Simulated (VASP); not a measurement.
# NbTeS in VASP: a series of runs, part 2 of 2

VASP 6.6.1. The steps go on from the part before.

### 6 Single point, PBE+D3(BJ)

This run uses another cell than the first one.

Input file INCAR:

```
SYSTEM = NbTeS
ALGO     = Normal         ! electronic algorithm
DIPOL    = 0.5 0.5 0.500
EDIFF    = 1E-6           ! SCF threshold, eV
ENCUT    = 400            ! plane-wave cutoff, eV
GGA      = PE             ! functional
GGA_COMPAT= .FALSE.      
IDIPOL   = 3            
ISIF     = 2              ! what is computed and relaxed
ISMEAR   = 0              ! smearing method
IVDW     = 12             ! dispersion correction
LASPH    = .TRUE.         ! aspherical terms in the spheres
LCHARG   = .TRUE.         ! write CHGCAR
LDIPOL   = .TRUE.       
LELF     = .TRUE.         ! ELF
LREAL    = .FALSE.        ! projectors in reciprocal space
LVACPOTAV= .TRUE.       
LVHAR    = .TRUE.       
LWAVE    = .FALSE.        ! write WAVECAR
NBANDS   = 20             ! bands
NELM     = 120            ! most SCF steps
NELMDL   = -8           
PREC     = Accurate       ! precision mode
SIGMA    = 0.1            ! smearing width, eV
```

Input file KPOINTS:

```
k-points
0
G
  15 15 1
  0 0 0
```

Input file POSCAR:

```
NbTeS
1.0
    3.3940000000      0.0000000000      0.0000000000
   -1.6970000000      2.9392902205      0.0000000000
    0.0000000000      0.0000000000     32.0000000000
Nb S Te
1 1 1
Direct
    0.0000000000      0.0000000000      0.5059983643
    0.3333333333      0.6666666667      0.5518838187
    0.6666666667      0.3333333333      0.4424150687
```

Potentials or basis: VASP PAW PBE potentials, release 64 (Nb_sv, S, Te).

The run is started by

```bash
> cat potpaw_PBE.64/Nb_sv/POTCAR potpaw_PBE.64/S/POTCAR potpaw_PBE.64/Te/POTCAR > POTCAR
> mpirun -np 1 vasp_std > vasp.out
```

Run time: 3.3 min. Hardware: 1 thread of Intel Xeon (Emerald Rapids), shared host; peak memory 0.42 GiB.

Results (log left out):

- Free energy: -20.5661 eV
- Largest force: 0.258 eV/Å
- Band gap on the k mesh: zero (an odd number of electrons rules out a gap without spin polarisation)
- Dispersion energy per atom: -0.363 eV

Forces in eV/Å, atoms in the order of the input:
```
Nb   0.000  0.000 -0.224
S    0.000  0.000 -0.034
Te   0.000  0.000  0.258
```

Levels at points of the mesh, in eV from the Fermi level:
```
           k point  band 9  band 10  band 11  band 12  band 13  band 14  band 15  band 16  band 17  band 18
(0.00, 0.00, 0.00)   -2.99    -2.99     0.17     0.20     0.20     1.29     1.29     3.54     4.08     4.08
```

Caveat: spin-orbit coupling is left out, which moves the levels of the heavy elements; an odd number of electrons without spin polarisation forces a metal; a magnetic or distorted state may lie lower.

### 7 Single point, PBE+D3(BJ)

This run uses another cell than the first one.

Input file INCAR:

```
SYSTEM = NbTeS
ALGO     = Normal         ! electronic algorithm
DIPOL    = 0.5 0.5 0.500
EDIFF    = 1E-6           ! SCF threshold, eV
ENCUT    = 400            ! plane-wave cutoff, eV
GGA      = PE             ! functional
GGA_COMPAT= .False.      
IDIPOL   = 3            
ISIF     = 2              ! what is computed and relaxed
ISMEAR   = 0              ! smearing method
IVDW     = 12             ! dispersion correction
LASPH    = .True.         ! aspherical terms in the spheres
LCHARG   = .False.        ! write CHGCAR
LDIPOL   = .True.       
LREAL    = .False.        ! projectors in reciprocal space
LWAVE    = .False.        ! write WAVECAR
NBANDS   = 20             ! bands
NELM     = 120            ! most SCF steps
NELMDL   = -8           
PREC     = Accurate       ! precision mode
SIGMA    = 0.1            ! smearing width, eV
```

Input file KPOINTS:

```
k-points
0
Gamma
  15 15 1
  0 0 0
```

Input file POSCAR:

```
NbTeS
1.0
    3.4400000000      0.0000000000      0.0000000000
   -1.7200000000      2.9791273890      0.0000000000
    0.0000000000      0.0000000000     32.0000000000
Nb S Te
1 1 1
Direct
    0.0000000000      0.0000000000      0.5057002848
    0.3333333333      0.6666666667      0.5500400687
    0.6666666667      0.3333333333      0.4442588187
```

Potentials or basis: VASP PAW PBE potentials, release 64 (Nb_sv, S, Te).

The run is started by

```bash
> cat potpaw_PBE.64/Nb_sv/POTCAR potpaw_PBE.64/S/POTCAR potpaw_PBE.64/Te/POTCAR > POTCAR
> mpirun -np 1 vasp_std > vasp.out
```

OUTCAR:

```text
SYSTEM = NbTeS
   EDIFF = 1E-6
   ENCUT = 400
   GGA = PE
   ISIF = 2
   ISMEAR = 0
   IVDW = 12
   LASPH = .True.
   LREAL = .False.
   NELM = 120
   NELMDL = -8
   PREC = Accurate
 IVDW          = 12

 ion  position               nearest neighbor table
   1  0.000  0.000  0.506-   2 2.44   2 2.44   2 2.44   3 2.79   3 2.79   3 2.79
   2  0.333  0.667  0.550-   1 2.44   1 2.44   1 2.44
   3  0.667  0.333  0.444-   1 2.79   1 2.79   1 2.79

  LATTYP: Found a hexagonal cell.
 ALAT       =     3.4400000000
 C/A-ratio  =     9.3023255814

  Lattice vectors:

 A1 = (   3.4400000000,   0.0000000000,   0.0000000000)
 A2 = (  -1.7200000000,   2.9791273890,   0.0000000000)
 A3 = (   0.0000000000,   0.0000000000,  32.0000000000)

Analysis of symmetry for initial positions (statically):
=====================================================================
 Subroutine PRICEL returns:
 Original cell was already a primitive cell.

 Routine SETGRP: Setting up the symmetry group for a
 hexagonal supercell.

 Subroutine GETGRP returns: Found  6 space group operations
 (whereof  6 operations were pure point group operations)
 out of a pool of 24 trial point group operations.

The static configuration has the point symmetry C_3v.

Analysis of symmetry for dynamics (positions and initial velocities):
=====================================================================
 Subroutine PRICEL returns:
 Original cell was already a primitive cell.

 Routine SETGRP: Setting up the symmetry group for a
 hexagonal supercell.

 Subroutine GETGRP returns: Found  6 space group operations
 (whereof  6 operations were pure point group operations)
 out of a pool of 24 trial point group operations.

The dynamic configuration has the point symmetry C_3v.

 Subroutine INISYM returns: Found  6 space group operations
 (whereof  6 operations are pure point group operations),
 and found     1 'primitive' translations

----------------------------------------------------------------------------------------

                                     Primitive cell

  volume of cell :     327.9423

  direct lattice vectors                    reciprocal lattice vectors
     3.440000000  0.000000000  0.000000000     0.290697674  0.167834381  0.000000000
    -1.720000000  2.979127389  0.000000000     0.000000000  0.335668761  0.000000000
     0.000000000  0.000000000 32.000000000     0.000000000  0.000000000  0.031250000

  length of vectors
     3.440000000  3.440000000 32.000000000     0.335668761  0.335668761  0.031250000

  position of ions in fractional coordinates (direct lattice)
     0.000000000  0.000000000  0.505700285
     0.333333333  0.666666667  0.550040069
     0.666666667  0.333333333  0.444258819

  ion indices of the primitive-cell ions
   primitive index   ion index
                 1           1
                 2           2
                 3           3

----------------------------------------------------------------------------------------

 KPOINTS: k-points

Automatic generation of k-mesh.
 Grid dimensions read from file:
 generate k-points for:   15   15    1

 Generating k-lattice:

  Cartesian coordinates                     Fractional coordinates (reciprocal lattice)
     0.019379845  0.011188959  0.000000000     0.066666667  0.000000000  0.000000000
     0.000000000  0.022377917  0.000000000     0.000000000  0.066666667  0.000000000
     0.000000000  0.000000000  0.031250000     0.000000000  0.000000000  1.000000000

  Length of vectors
     0.022377917  0.022377917  0.031250000

  Shift w.r.t. Gamma in fractional coordinates (k-lattice)
     0.000000000  0.000000000  0.000000000

 Subroutine IBZKPT returns following result:
 ===========================================

 Found     27 irreducible k-points:

 Following reciprocal coordinates:
            Coordinates               Weight
  0.000000  0.000000  0.000000      1.000000
  0.066667  0.000000  0.000000      6.000000
  0.133333  0.000000  0.000000      6.000000
  0.200000 -0.000000  0.000000      6.000000
  0.266667  0.000000  0.000000      6.000000
  0.333333  0.000000  0.000000      6.000000
[... 16 lines left out ...]
  0.333333  0.200000  0.000000     12.000000
  0.400000  0.200000  0.000000      6.000000
 [... further k-points ...]
   k-points           NKPTS =     27   k-points in BZ     NKDIM =     27   number of bands    NBANDS=     20
   number of dos      NEDOS =    301   number of ions     NIONS =      3
   total plane-waves  NPLWV = 120960
   dimension x,y,z NGX =    24 NGY =   24 NGZ =  210
   dimension x,y,z NGXF=    48 NGYF=   48 NGZF=  420
   ions per type =               1   1   1
   NGX,Y,Z   is equivalent  to a cutoff of  11.60, 11.60, 10.91 a.u.
   NGXF,Y,Z  is equivalent  to a cutoff of  23.20, 23.20, 21.82 a.u.
 SYSTEM =  NbTeS
   PREC   = accura    normal or accurate (medium, high low for compatibility)
   ISTART =      0    job   : 0-new  1-cont  2-samecut
   ICHARG =      2    charge: 1-file 2-atom 10-const
   ISPIN  =      1    spin polarized calculation?
   LNONCOLLINEAR =      F non collinear calculations
   LSORBIT =      F    spin-orbit coupling
   LASPH  =      T    aspherical Exc in radial PAW
   ENCUT  =  400.0 eV  29.40 Ry    5.42 a.u.   5.61  5.61 52.18*2*pi/ulx,y,z
   NELM   =    120;   NELMIN=  2; NELMDL= -8     # of ELM steps
   EDIFF  = 0.1E-05   stopping-criterion for ELM
   LREAL  =      F    real-space projection
   EDIFFG = 0.1E-04   stopping-criterion for IOM
   NSW    =      0    number of steps for IOM
   IBRION =     -1    ionic relax: 0-MD 1-quasi-New 2-CG
   NFREE  =      0    steps in history (QN), initial steepest desc. (CG)
   ISIF   =      2    stress and relaxation
   ISYM   =      2    0-nonsym 1-usesym 2-fastsym
   POTIM  = 0.5000    time-step for ionic-motion
   TEBEG  =    0.0;   TEEND  =   0.0 temperature during run
   PSTRESS=    0.0 pullay stress
   NELECT =      25.0000    total number of electrons
   NUPDOWN=      -1.0000    fix difference up-down
   EMIN   =  10.00;   EMAX   =-10.00  energy-range for DOS
   EFERMI =   0.00;   METHOD = LEGACY
   ISMEAR =     0;   SIGMA  =   0.10  broadening in eV -4-tet -1-fermi 0-gaus
   EFERMI_NEDOS =   21; number of points for ismear=-14 and -15
   IALGO  =     38    algorithm
   IMIX   =      4    mixing-type and parameters
     AMIX     =   0.40;   BMIX     =  1.00
     AMIX_MAG =   1.60;   BMIX_MAG =  1.00
  volume/ion in A,a.u.               =     109.31       737.69
  Fermi-wavevector in a.u.,A,eV,Ry     =   0.694154  1.311760  6.555959  0.481849
  Thomas-Fermi vector in A             =   1.776568
   LORBIT       =      0    0 simple, 1 ext, 2 COOP (PROOUT), +10 PAW based schemes
   GGA     = PE    functional components
   LHFCALC =     F    Hartree Fock is set to
   AEXX    =    0.0000 exact exchange contribution
   IVDW    =    12    specifies the selected vdW correction
   LEPSILON=     F    determine dielectric tensor
   LRPA    =     F    only Hartree local field effects (RPA)
 non-spin polarized calculation
 Gauss-broadening in eV      SIGMA  =   0.10
  energy-cutoff  :      400.00
  volume of cell :      327.94
 maximum number of plane-waves:      6021
 NGX is ok and might be reduce to    24
   NGX = 11   NGY = 11   NGZ =105

 number of electron      25.0000001 magnetization

 dipolmoment           0.000000      0.000000      0.049696 electrons x Angstroem

 Free energy of the ion-electron system (eV)
  ---------------------------------------------------
  ext. energy  EPLUGINS =         0.00000000
  ---------------------------------------------------
  free energy    TOTEN  =       -19.52501784 eV

  energy without entropy =      -19.50793291  energy(sigma->0) =      -19.51647537

 E-fermi :  -2.1415     XC(G=0):  -2.4845

 val. band max:       -2.1421113497   @ k =   0.2000   0.1333   0.0000
 cond. band min:      -2.1335228671   @ k =   0.2000   0.2000   0.0000
 fundamental gap:      0.0085884826
 Fermi energy:        -2.1415064009

 k-point     1 :       0.0000    0.0000    0.0000
  band No.  band energies     occupation
      1     -57.5717      2.00000
      2     -33.6748      2.00000
      3     -33.5647      2.00000
      4     -33.5647      2.00000
      5     -15.8776      2.00000
      6     -14.7239      2.00000
[... 541 lines left out ...]
     19       4.5508      0.00000
     20       5.1539      0.00000

 [... further k-points ...]

------------------------ aborting loop because EDIFF is reached ----------------------------------------

 vacuum level on the upper side and lower side of the slab       (xc-potential included)         0.423        -0.438

 Edisp (eV)   -1.07280

 E8    (eV) :    -0.5052

  FORCE on cell =-STRESS in cart. coord.  units (eV):
  Direction    XX          YY          ZZ          XY          YZ          ZX
  --------------------------------------------------------------------------------------
  -------------------------------------------------------------------------------------
  Total       1.17978     1.17978     0.77656     0.00000     0.00000     0.00000
  in kB       5.76387     5.76387     3.79390     0.00000     0.00000     0.00000
  external pressure =        5.11 kB  Pullay stress =        0.00 kB

 VOLUME and BASIS-vectors are now :
 -----------------------------------------------------------------------------
  energy-cutoff  :      400.00
  volume of cell :      327.94
      direct lattice vectors                 reciprocal lattice vectors
     3.440000000  0.000000000  0.000000000     0.290697674  0.167834381  0.000000000
    -1.720000000  2.979127389  0.000000000     0.000000000  0.335668761  0.000000000
     0.000000000  0.000000000 32.000000000     0.000000000  0.000000000  0.031250000

 POSITION                                       TOTAL-FORCE (eV/Angst)
 -----------------------------------------------------------------------------------
      0.00000      0.00000     16.18241         0.000000      0.000000     -0.054452
     -0.00000      1.98608     17.60128        -0.000000     -0.000000      0.289208
      1.72000      0.99304     14.21628         0.000000     -0.000000     -0.234756
 -----------------------------------------------------------------------------------
    total drift:                                0.000000     -0.000000     -0.000320

  FREE ENERGIE OF THE ION-ELECTRON SYSTEM (eV)
  ---------------------------------------------------
  free  energy   TOTEN  =       -20.5978138511 eV

  energy  without entropy=      -20.5807289255  energy(sigma->0) =      -20.58927139

 vacuum level on the upper side and lower side of the slab         3.021         2.143
```

Wall time 3.3 min (1 thread of Intel Xeon (Emerald Rapids), shared host); peak memory 0.42 GiB.

What came out:

```
Free energy                : -20.5978 eV
Largest force              : 0.289 eV/Å
Band gap on the k mesh     : zero (an odd number of electrons rules out a gap without spin polarisation)
Dispersion energy per atom : -0.358 eV
```

Forces in eV/Å, atoms in the order of the input:
```
Nb   0.000  0.000 -0.054
S    0.000  0.000  0.289
Te   0.000  0.000 -0.235
```

Levels at points of the mesh, in eV from the Fermi level:
```
           k point  band 11  band 12  band 13  band 14  band 15  band 16
(0.00, 0.00, 0.00)     0.06     0.06     0.33     1.01     1.01     3.61
```

Caveat: spin-orbit coupling is left out, which moves the levels of the heavy elements; an odd number of electrons without spin polarisation forces a metal; a magnetic or distorted state may lie lower.

### 8 Summary

```tsv
cell	gap on the mesh (eV)	largest force (eV/Å)
a = 3.580, b = 3.580, c = 32.000 Å, angles 90.0, 90.0, 120.0°, 3 atoms, atomic positions A	none	0.75
a = 3.394, b = 3.394, c = 32.000 Å, angles 90.0, 90.0, 120.0°, 3 atoms, atomic positions B	none	0.62
a = 3.394, b = 3.394, c = 32.000 Å, angles 90.0, 90.0, 120.0°, 3 atoms, atomic positions C	none	0.58
a = 3.440, b = 3.440, c = 32.000 Å, angles 90.0, 90.0, 120.0°, 3 atoms, atomic positions D	none	0.15
a = 3.394, b = 3.394, c = 32.000 Å, angles 90.0, 90.0, 120.0°, 3 atoms, atomic positions E	none	0.26
a = 3.440, b = 3.440, c = 32.000 Å, angles 90.0, 90.0, 120.0°, 3 atoms, atomic positions B	none	0.29
```

Alike in all rows: task single point; level PBE+D3(BJ); potentials or basis VASP PAW PBE potentials, release 64 (Nb_sv, S, Te); no spin polarisation; k mesh 15 × 15 × 1; cutoff (eV) 400; smearing gaussian 0.1 eV.

Caveats: spin-orbit coupling is left out, which moves the levels of the heavy elements; an odd number of electrons without spin polarisation forces a metal; a magnetic or distorted state may lie lower.

Total energies depend on the potentials used, so only differences within one code and one set of settings carry meaning.

The gap in the log of VASP goes by the Fermi energy; the results here count the filled bands.